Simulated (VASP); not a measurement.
Crystal: InGa3P4.

```
In Ga P
1.0
    -2.72169    2.72169    5.44337
     2.72169   -2.72169    5.44337
     2.72169    2.72169   -5.44337
In Ga P
1 3 4
Cartesian
  0.0000 0.0000 0.0000
  0.0000 2.7217 2.7217
  2.7217 0.0000 2.7217
  0.0000 0.0000 5.4434
  0.0000 2.7217 0.0000
  2.7217 0.0000 0.0000
  0.0000 0.0000 2.7217
  0.0000 0.0000 8.1651
```

* Program: VASP 6.6.1
* Task: relaxation of cell and atoms
* Functional: PBE
* Potentials or basis: VASP PAW PBE potentials, release 64 (In_d, Ga_d, P)
* Cutoff: 600 eV
* k mesh: 4 × 4 × 4
* Occupations: gaussian, width 0.1 eV
* Spin: no spin polarisation

At the start: pressure -6.0 GPa; volume 20.16 Å³/atom.

Q: How do energy, volume and symmetry change on relaxing?

A: Over 10 steps the energy falls by 53.0 meV/atom and the volume is 18.34 Å³/atom (-9.0 %); space group I4/mmm (No. 139, to 0.1 Å) before and after.

The path:
```tsv
step	energy change (eV)	largest force (eV/Å)	pressure (GPa)	volume (Å³)
1	0.0000	0.4325	-5.98	161.29
2	-0.3091	0.6457	1.44	144.35
3	-0.3163	0.6212	0.30	146.34
4	-0.3515	0.5143	0.34	146.08
5	-0.4050	0.0692	0.75	145.32
6	-0.4079	0.0570	-0.80	148.08
7	-0.4100	0.0604	-0.22	146.98
8	-0.4141	0.0648	-0.24	146.94
9	-0.4236	0.0580	-0.21	146.81
10	-0.4239	0.0384	-0.09	146.73
```

Final structure:
```
CELL_PARAMETERS angstrom
-2.61636 2.61636 5.35878
2.61636 -2.61636 5.35878
2.61636 2.61636 -5.35878
ATOMIC_POSITIONS crystal
In 0.00000 0.00000 0.00000
Ga 0.75000 0.25000 0.50000
Ga 0.25000 0.75000 0.50000
Ga 0.50000 0.50000 0.00000
P 0.50000 0.00000 0.50000
P 0.00000 0.50000 0.50000
P 0.26749 0.26749 0.00000
P 0.73251 0.73251 0.00000
```

Timing: the PBE cell relaxation behind this (8 atoms in its input) took 11 min of wall time on one MPI rank of AMD EPYC 9R45 (Zen 5). Command: `mpirun -np 1 vasp_std > vasp.out`. The host was shared, so the time is rough.
